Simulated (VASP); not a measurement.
# Ga3BAs4 (P6/mmm) in VASP: single point with PBE

Aim: the single point of Ga3BAs4 with PBE.

Everything below comes from runs of VASP 6.6.1. Logs are shortened: lines on timing, memory, paths and dates and some standing lists are left out, and cuts for length are marked.

### Step 1. The cell of the first run

The structure is hexagonal, space group P6/mmm (No. 191). Conventional cell: a = 4.656 Å, b = 4.656 Å, c = 8.697 Å, α = 90.00°, β = 90.00°, γ = 120.00°. Ga (site symmetry -6m2) has 3 Ga at 2.69 Å and 3 B at 2.69 Å and 2 As at 3.04 Å within 3.5 Å. Within 3.9 Å of Ga (site symmetry 6/mmm) lie 12 As at 2.99 Å. B (site symmetry 6/mmm) has 6 Ga at 2.69 Å within 3.5 Å. Within 3.5 Å of As (site symmetry 3m) lie 4 As at 2.62 to 2.69 Å and 4 Ga at 2.99 to 3.04 Å.

The cell was generated, and may not be a known phase.

### Step 2. Single point, PBE

Input file INCAR:

```
SYSTEM = Ga3BAs4
ALGO = Normal
EDIFF = 1E-6
ENCUT = 500
GGA = PE
GGA_COMPAT = .FALSE.
ISIF = 2
ISMEAR = 0
LASPH = .TRUE.
LCHARG = .FALSE.
LREAL = .FALSE.
LWAVE = .FALSE.
NBANDS = 41
NELM = 120
PREC = Accurate
SIGMA = 0.2
```

Input file KPOINTS:

```
k-points
0
G
  3 3 3
  0 0 0
```

Input file POSCAR:

```
Ga3BAs4
1.0
    4.6560653803     -0.0000000023      0.0000000000
   -2.3280326882      4.0322709022      0.0000000000
    0.0000000000      0.0000000000      8.6973057024
Ga B As
3 1 4
Direct
    0.3333333333      0.6666666667      0.0000000000
    0.6666666667      0.3333333333      0.0000000000
    0.0000000000      0.0000000000      0.5000000000
    0.0000000000      0.0000000000      0.0000000000
    0.3333333333      0.6666666667      0.6506724355
    0.6666666667      0.3333333333      0.6506724355
    0.6666666667      0.3333333333      0.3493275645
    0.3333333333      0.6666666667      0.3493275645
```

Potentials or basis: VASP PAW PBE potentials, release 64 (Ga_d, B, As).

Started as:

```
$ cat potpaw_PBE.64/Ga_d/POTCAR potpaw_PBE.64/B/POTCAR potpaw_PBE.64/As/POTCAR > POTCAR
$ mpirun -np 1 vasp_std > vasp.out
```

OUTCAR:

```text
SYSTEM = Ga3BAs4
   EDIFF = 1E-6
   ENCUT = 500
   GGA = PE
   ISIF = 2
   ISMEAR = 0
   LASPH = .TRUE.
   LREAL = .FALSE.
   NELM = 120
   PREC = Accurate

 ion  position               nearest neighbor table
   1  0.333  0.667  0.000-   2 2.69   2 2.69   2 2.69
   2  0.667  0.333  0.000-   1 2.69   1 2.69   1 2.69
   3  0.000  0.000  0.500-
   4  0.000  0.000  0.000-
   5  0.333  0.667  0.651-   8 2.62   6 2.69   6 2.69   6 2.69
   6  0.667  0.333  0.651-   7 2.62   5 2.69   5 2.69   5 2.69
   7  0.667  0.333  0.349-   6 2.62   8 2.69   8 2.69   8 2.69
   8  0.333  0.667  0.349-   5 2.62   7 2.69   7 2.69   7 2.69

  LATTYP: Found a hexagonal cell.
 ALAT       =     4.6560653803
 C/A-ratio  =     1.8679517988

  Lattice vectors:

 A1 = (   4.6560653803,  -0.0000000023,   0.0000000000)
 A2 = (  -2.3280326882,   4.0322709022,   0.0000000000)
 A3 = (   0.0000000000,   0.0000000000,   8.6973057024)

Analysis of symmetry for initial positions (statically):
=====================================================================
 Subroutine PRICEL returns:
 Original cell was already a primitive cell.

 Routine SETGRP: Setting up the symmetry group for a
 hexagonal supercell.

 Subroutine GETGRP returns: Found 24 space group operations
 (whereof 24 operations were pure point group operations)
 out of a pool of 24 trial point group operations.

The static configuration has the point symmetry D_6h.

Analysis of symmetry for dynamics (positions and initial velocities):
=====================================================================
 Subroutine PRICEL returns:
 Original cell was already a primitive cell.

 Routine SETGRP: Setting up the symmetry group for a
 hexagonal supercell.

 Subroutine GETGRP returns: Found 24 space group operations
 (whereof 24 operations were pure point group operations)
 out of a pool of 24 trial point group operations.

The dynamic configuration has the point symmetry D_6h.

 Subroutine INISYM returns: Found 24 space group operations
 (whereof 24 operations are pure point group operations),
 and found     1 'primitive' translations

----------------------------------------------------------------------------------------

                                     Primitive cell

  volume of cell :     163.2877

  direct lattice vectors                    reciprocal lattice vectors
     4.656065380 -0.000000002  0.000000000     0.214773616  0.123999605  0.000000000
    -2.328032688  4.032270902  0.000000000     0.000000000  0.247999211  0.000000000
     0.000000000  0.000000000  8.697305702     0.000000000  0.000000000  0.114978136

  length of vectors
     4.656065380  4.656065380  8.697305702     0.247999211  0.247999211  0.114978136

  position of ions in fractional coordinates (direct lattice)
     0.333333333  0.666666667  0.000000000
     0.666666667  0.333333333  0.000000000
     0.000000000  0.000000000  0.500000000
     0.000000000  0.000000000  0.000000000
     0.333333333  0.666666667  0.650672435
     0.666666667  0.333333333  0.650672435
     0.666666667  0.333333333  0.349327565
     0.333333333  0.666666667  0.349327565

  ion indices of the primitive-cell ions
   primitive index   ion index
                 1           1
                 2           2
                 3           3
                 4           4
                 5           5
                 6           6
                 7           7
                 8           8

----------------------------------------------------------------------------------------

 KPOINTS: k-points

Automatic generation of k-mesh.
 Grid dimensions read from file:
 generate k-points for:    3    3    3

 Generating k-lattice:

  Cartesian coordinates                     Fractional coordinates (reciprocal lattice)
     0.071591205  0.041333202  0.000000000     0.333333333 -0.000000000  0.000000000
     0.000000000  0.082666404  0.000000000     0.000000000  0.333333333  0.000000000
     0.000000000  0.000000000  0.038326045     0.000000000  0.000000000  0.333333333

  Length of vectors
     0.082666404  0.082666404  0.038326045

  Shift w.r.t. Gamma in fractional coordinates (k-lattice)
     0.000000000  0.000000000  0.000000000

 Subroutine IBZKPT returns following result:
 ===========================================

 Found      6 irreducible k-points:

 Following reciprocal coordinates:
            Coordinates               Weight
  0.000000  0.000000  0.000000      1.000000
  0.333333 -0.000000  0.000000      6.000000
  0.333333  0.333333  0.000000      2.000000
  0.000000  0.000000  0.333333      2.000000
  0.333333 -0.000000  0.333333     12.000000
  0.333333  0.333333  0.333333      4.000000
   k-points           NKPTS =      6   k-points in BZ     NKDIM =      6   number of bands    NBANDS=     41
   number of dos      NEDOS =    301   number of ions     NIONS =      8
   total plane-waves  NPLWV =  82944
   dimension x,y,z NGX =    36 NGY =   36 NGZ =   64
   dimension x,y,z NGXF=    72 NGYF=   72 NGZF=  128
   ions per type =               3   1   4
   NGX,Y,Z   is equivalent  to a cutoff of  12.85, 12.85, 12.23 a.u.
   NGXF,Y,Z  is equivalent  to a cutoff of  25.71, 25.71, 24.47 a.u.
 SYSTEM =  Ga3BAs4
   PREC   = accura    normal or accurate (medium, high low for compatibility)
   ISTART =      0    job   : 0-new  1-cont  2-samecut
   ICHARG =      2    charge: 1-file 2-atom 10-const
   ISPIN  =      1    spin polarized calculation?
   LNONCOLLINEAR =      F non collinear calculations
   LSORBIT =      F    spin-orbit coupling
   LASPH  =      T    aspherical Exc in radial PAW
   ENCUT  =  500.0 eV  36.75 Ry    6.06 a.u.   8.49  8.49 15.86*2*pi/ulx,y,z
   NELM   =    120;   NELMIN=  2; NELMDL= -5     # of ELM steps
   EDIFF  = 0.1E-05   stopping-criterion for ELM
   LREAL  =      F    real-space projection
   EDIFFG = 0.1E-04   stopping-criterion for IOM
   NSW    =      0    number of steps for IOM
   IBRION =     -1    ionic relax: 0-MD 1-quasi-New 2-CG
   NFREE  =      0    steps in history (QN), initial steepest desc. (CG)
   ISIF   =      2    stress and relaxation
   ISYM   =      2    0-nonsym 1-usesym 2-fastsym
   POTIM  = 0.5000    time-step for ionic-motion
   TEBEG  =    0.0;   TEEND  =   0.0 temperature during run
   PSTRESS=    0.0 pullay stress
   NELECT =      62.0000    total number of electrons
   NUPDOWN=      -1.0000    fix difference up-down
   EMIN   =  10.00;   EMAX   =-10.00  energy-range for DOS
   EFERMI =   0.00;   METHOD = LEGACY
   ISMEAR =     0;   SIGMA  =   0.20  broadening in eV -4-tet -1-fermi 0-gaus
   EFERMI_NEDOS =   21; number of points for ismear=-14 and -15
   IALGO  =     38    algorithm
   IMIX   =      4    mixing-type and parameters
     AMIX     =   0.40;   BMIX     =  1.00
     AMIX_MAG =   1.60;   BMIX_MAG =  1.00
  volume/ion in A,a.u.               =      20.41       137.74
  Fermi-wavevector in a.u.,A,eV,Ry     =   1.185462  2.240198 19.120535  1.405320
  Thomas-Fermi vector in A             =   2.321655
   LORBIT       =      0    0 simple, 1 ext, 2 COOP (PROOUT), +10 PAW based schemes
   GGA     = PE    functional components
   LHFCALC =     F    Hartree Fock is set to
   AEXX    =    0.0000 exact exchange contribution
   IVDW    =     0    specifies the selected vdW correction
   LEPSILON=     F    determine dielectric tensor
   LRPA    =     F    only Hartree local field effects (RPA)
 non-spin polarized calculation
 Gauss-broadening in eV      SIGMA  =   0.20
  energy-cutoff  :      500.00
  volume of cell :      163.29
 maximum number of plane-waves:      4190
 NGX is ok and might be reduce to    36

 number of electron      62.0000026 magnetization

 Free energy of the ion-electron system (eV)
  ---------------------------------------------------
  ext. energy  EPLUGINS =         0.00000000
  ---------------------------------------------------
  free energy    TOTEN  =       -30.10913190 eV

  energy without entropy =      -30.08876779  energy(sigma->0) =      -30.09894984

 E-fermi :   4.8409     XC(G=0): -10.0504

 val. band max:        4.7469454466   @ k =   0.0000   0.0000   0.3333
 cond. band min:       4.9899528665   @ k =   0.0000   0.0000   0.0000
 fundamental gap:      0.2430074199
 Fermi energy:         4.8408998988

 k-point     1 :       0.0000    0.0000    0.0000
  band No.  band energies     occupation
      1     -10.2388      2.00000
      2     -10.1492      2.00000
      3     -10.1492      2.00000
      4     -10.1393      2.00000
      5     -10.1393      2.00000
      6     -10.1367      2.00000
[... 33 lines left out ...]
     40       7.6256      0.00000
     41       8.1831      0.00000

 k-point     2 :       0.3333   -0.0000    0.0000
  band No.  band energies     occupation
      1     -10.1783      2.00000
      2     -10.1623      2.00000
      3     -10.1490      2.00000
      4     -10.1420      2.00000
      5     -10.1381      2.00000
      6     -10.1330      2.00000
[... 33 lines left out ...]
     40       8.9706      0.00000
     41       9.2395      0.00000

 k-point     3 :       0.3333    0.3333    0.0000
  band No.  band energies     occupation
      1     -10.2018      2.00000
      2     -10.1634      2.00000
      3     -10.1634      2.00000
      4     -10.1572      2.00000
      5     -10.1572      2.00000
      6     -10.1226      2.00000
[... 33 lines left out ...]
     40       9.1438      0.00000
     41      10.7677      0.00000

 k-point     4 :       0.0000    0.0000    0.3333
  band No.  band energies     occupation
      1     -10.2252      2.00000
      2     -10.1493      2.00000
      3     -10.1493      2.00000
      4     -10.1400      2.00000
      5     -10.1393      2.00000
      6     -10.1393      2.00000
[... 33 lines left out ...]
     40       7.5776      0.00000
     41       8.6469      0.00000

 k-point     5 :       0.3333   -0.0000    0.3333
  band No.  band energies     occupation
      1     -10.1773      2.00000
      2     -10.1642      2.00000
      3     -10.1478      2.00000
      4     -10.1420      2.00000
      5     -10.1381      2.00000
      6     -10.1324      2.00000
[... 33 lines left out ...]
     40       8.5559      0.00000
     41       8.7566      0.00000

 k-point     6 :       0.3333    0.3333    0.3333
  band No.  band energies     occupation
      1     -10.2018      2.00000
      2     -10.1628      2.00000
      3     -10.1628      2.00000
      4     -10.1576      2.00000
      5     -10.1576      2.00000
      6     -10.1226      2.00000
[... 33 lines left out ...]
     40       9.0191      0.00000
     41       9.2271      0.00000

------------------------ aborting loop because EDIFF is reached ----------------------------------------

  FORCE on cell =-STRESS in cart. coord.  units (eV):
  Direction    XX          YY          ZZ          XY          YZ          ZX
  --------------------------------------------------------------------------------------
  -------------------------------------------------------------------------------------
  Total        0.3864537      0.3864537      0.7696752     -0.0000000      0.0000000      0.0000000
  in kB        3.7918798      3.7918798      7.5520451     -0.0000000      0.0000000      0.0000000
  external PRESSURE =       5.0452682 kB  Pullay stress =       0.0000000 kB

 VOLUME and BASIS-vectors are now :
 -----------------------------------------------------------------------------
  energy-cutoff  :      500.00
  volume of cell :      163.29
      direct lattice vectors                 reciprocal lattice vectors
     4.656065380 -0.000000002  0.000000000     0.214773616  0.123999605  0.000000000
    -2.328032688  4.032270902  0.000000000     0.000000000  0.247999211  0.000000000
     0.000000000  0.000000000  8.697305702     0.000000000  0.000000000  0.114978136

 POSITION                                       TOTAL-FORCE (eV/Angst)
 -----------------------------------------------------------------------------------
      0.00000      2.68818      0.00000        -0.000000     -0.000000      0.000000
      2.32803      1.34409      0.00000         0.000000      0.000000      0.000000
      0.00000      0.00000      4.34865         0.000000      0.000000      0.000000
      0.00000      0.00000      0.00000         0.000000      0.000000      0.000000
      0.00000      2.68818      5.65910         0.000000      0.000000      0.061443
      2.32803      1.34409      5.65910         0.000000      0.000000      0.061443
      2.32803      1.34409      3.03821         0.000000      0.000000     -0.061443
      0.00000      2.68818      3.03821         0.000000     -0.000000     -0.061443
 -----------------------------------------------------------------------------------
    total drift:                                0.000000      0.000000      0.000000

  FREE ENERGIE OF THE ION-ELECTRON SYSTEM (eV)
  ---------------------------------------------------
  free  energy   TOTEN  =       -30.1091318978 eV

  energy  without entropy=      -30.0887677911  energy(sigma->0) =      -30.09894984
```

Wall time 54 s (1 thread of Intel Xeon 8481C, shared host); peak memory 0.27 GiB.

What came out:

```
Free energy            : -30.1091 eV
Pressure               : 0.5 GPa
Largest force          : 0.061 eV/Å
Band gap on the k mesh : zero (bands 31 and 32 overlap by 1.17 eV)
```

Forces in eV/Å, atoms in the order of the input:
```
Ga   0.000  0.000  0.000
Ga   0.000  0.000  0.000
Ga   0.000  0.000  0.000
B    0.000  0.000  0.000
As   0.000  0.000  0.061
As   0.000  0.000  0.061
As   0.000  0.000 -0.061
As   0.000  0.000 -0.061
```

Caveat: the k points lie up to 0.52 Å⁻¹ apart, too coarse for converged energies and pressures of a metal.

The gap in the log of VASP goes by the Fermi energy; the results here count the filled bands.